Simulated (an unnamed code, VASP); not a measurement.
# FeBiO3 in VASP and in the unnamed code

```
Fe Bi O
1.0
     2.78159    1.60595    4.62264
    -2.78159    1.60595    4.62264
     0.00000   -3.21190    4.62264
Fe Bi O
2 2 6
Direct
  0.21697 0.21697 0.21697
  0.71697 0.71697 0.71697
  0.99775 0.99775 0.99775
  0.49775 0.49775 0.49775
  0.39710 0.52847 0.94381
  0.94381 0.39710 0.52847
  0.52847 0.94381 0.39710
  0.44381 0.02847 0.89710
  0.02847 0.89710 0.44381
  0.89710 0.44381 0.02847
```

Alike in both runs: functional PBE; k mesh 4 × 4 × 4; occupations gaussian, width 0.05 eV; collinear spin.

The unnamed code relaxed the structure, and its values are those at the end. VASP's run is a single point on that final structure, the one shown.

|  | VASP | unnamed code |
| --- | --- | --- |
| version | VASP 6.6.1 | unnamed code |
| potentials or method | VASP PAW PBE potentials, release 64 (Fe, Bi_d, O), cutoff 600 eV | scalar-relativistic, plane waves, PAW |
| valence electrons in the cell | 82 | 98 |

The unnamed code gave:

| Item | Value |
| --- | --- |
| gap on the k mesh at the Fermi level (eV) | none |
| pressure (GPa) | -0.1 |
| rms of the force components (eV/Å) | 0.001 |
| net moment per atom (μB) | 0.77 |
| size of the moment on the site where the two differ most (μB) | 3.09 |

**Question.** Estimate VASP's values.

**Answer.** gap on the k mesh at the Fermi level (eV): none; pressure (GPa): -0.1; rms of the force components (eV/Å): 0.012; net moment per atom (μB): 0.77; size of the moment on the site where the two differ most (μB): 3.31.

Site moments also hang on the region over which each program counts them. A gap of «none» marks a metal or a gap that the smearing closes. VASP's potentials hold 82 valence electrons a cell and the unnamed code's 98, so a difference there can come from the potentials and not from the codes. The unnamed code's warnings: given moment on shells.

Spin-orbit coupling is off throughout.

Time and hardware:

- unnamed code: 20 s of wall time on 4 threads of an AMD EPYC 9R45 (Zen 5), started by `dft run input.yaml --threads 4 --pin off --max-ram 10240MiB --backend cpu --events-out ev --progress --plain --runs-dir out`.

Each run was timed once on a shared host, so it is rough. The unnamed code's time covers its whole relaxation, of 8 steps. The unnamed code was a development build. These times show the scale of the cost.
